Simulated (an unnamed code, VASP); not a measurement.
## Two plane-wave programs on Fe2Co3

Contents of INCAR:

```
ALGO = Normal
EDIFF = 1E-6
EDIFFG = -0.04
ENCUT = 600
GGA = PE
IBRION = 2
ISIF = 3
ISMEAR = 0
ISPIN = 2
LASPH = True
LCHARG = False
LMAXMIX = 4
LORBIT = 11
LREAL = False
LWAVE = False
MAGMOM = -4 -4 4 4 3 3 -3 3 -3 3
NELM = 150
NSW = 90
PREC = Accurate
SIGMA = 0.1
```

Contents of KPOINTS:

```
k-points
0
Gamma
  6 6 1
```

The input POSCAR:

```
Fe2Co3
1.0
    2.5088583700      0.0000000000      0.0000000000
   -1.2544291900      2.1727350800      0.0000000000
    0.0000000000      0.0000000000     19.8302355100
Fe Co
4 6
Direct
    0.3333333300      0.6666666700      0.0500000000
    0.3333333300      0.6666666700      0.4500000000
    0.6666666700      0.3333333300      0.9500000000
    0.6666666700      0.3333333300      0.5500000000
    0.3333333300      0.6666666700      0.6500000000
    0.3333333300      0.6666666700      0.8500000000
    0.3333333300      0.6666666700      0.2500000000
    0.6666666700      0.3333333300      0.7500000000
    0.6666666700      0.3333333300      0.1500000000
    0.6666666700      0.3333333300      0.3500000000
```

Input for the unnamed code:

```yaml
crystal:
  lattice:
    - [2.50885837, 0.0, 0.0]
    - [-1.25442919, 2.17273508, 0.0]
    - [0.0, 0.0, 19.83023551]
  atoms:
    - { symbol: Fe, position: [0.33333333, 0.66666667, 0.05], spin: -4.0 }
    - { symbol: Fe, position: [0.33333333, 0.66666667, 0.45], spin: -4.0 }
    - { symbol: Fe, position: [0.66666667, 0.33333333, 0.95], spin: 4.0 }
    - { symbol: Fe, position: [0.66666667, 0.33333333, 0.55], spin: 4.0 }
    - { symbol: Co, position: [0.33333333, 0.66666667, 0.65], spin: 3.0 }
    - { symbol: Co, position: [0.33333333, 0.66666667, 0.85], spin: 3.0 }
    - { symbol: Co, position: [0.33333333, 0.66666667, 0.25], spin: -3.0 }
    - { symbol: Co, position: [0.66666667, 0.33333333, 0.75], spin: 3.0 }
    - { symbol: Co, position: [0.66666667, 0.33333333, 0.15], spin: -3.0 }
    - { symbol: Co, position: [0.66666667, 0.33333333, 0.35], spin: 3.0 }
basis:
  ecutwfc: 420
kpoints:
  mp_grid: { grid: [6, 6, 1] }
hamiltonian:
  xc: pbe
scf:
  occupations: { method: gaussian, width: 0.1 }
  lower_state_search: "off"
output:
  forces: true
  stress: true
  eigenvalues: true
  populations: true
magnetization:
  spin_polarized: true
relax:
  adjacent_minimum: "off"
  f_tol: 0.04
  max_steps: 70
  cell: { stress_tol: 0.4 }
```

Alike in both runs: task relaxation of cell and atoms; functional PBE; k mesh 6 × 6 × 1; occupations gaussian, width 0.1 eV; collinear spin.

|  | VASP | unnamed code |
| --- | --- | --- |
| version | VASP 6.6.1 | unnamed code |
| potentials or method | VASP PAW PBE potentials, release 64 (Fe, Co) | scalar-relativistic, plane waves, PAW |
| plane-wave cutoff (eV) | 600 | 420 |
| valence electrons in the cell | 86 | 166 |

|  | VASP | unnamed code | unnamed code less VASP |
| --- | --- | --- | --- |
| gap on the k mesh at the Fermi level, each at its own relaxed structure (eV) | none | none | - |
| net moment per atom (μB) | 0.00 | 0.00 | 0.000 |
| size of the moment on the site where the two differ most (μB) | 1.64 | 1.71 | +0.063 |
| relaxed volume (Å³/atom) | 10.81 | 10.81 | -0.008 |
| relaxed length of the cell vector where the two differ most in proportion (Å) | 2.481 | 2.481 | -0.0010 |

Site moments also hang on the region over which each program counts them. A gap of «none» marks a metal or a gap that the smearing closes. VASP's potentials hold 86 valence electrons a cell and the unnamed code's 166, so a difference there can come from the potentials and not from the codes. The unnamed code's warnings: seeded moment not kept.

The k mesh is coarse, so the values compare programs but aren't converged.

Cost of the runs:

- unnamed code: 153 s of wall time on 1 thread of an Intel Xeon Platinum 8488C (Sapphire Rapids), started by `dft run input.yaml --threads 1 --pin off --max-ram 2560MiB --backend cpu --events-out ev --progress --plain --runs-dir out`.

Each time is that of a single run on a shared host, so it is rough. The unnamed code's time covers its whole relaxation, of 6 steps. The unnamed code was a development build.
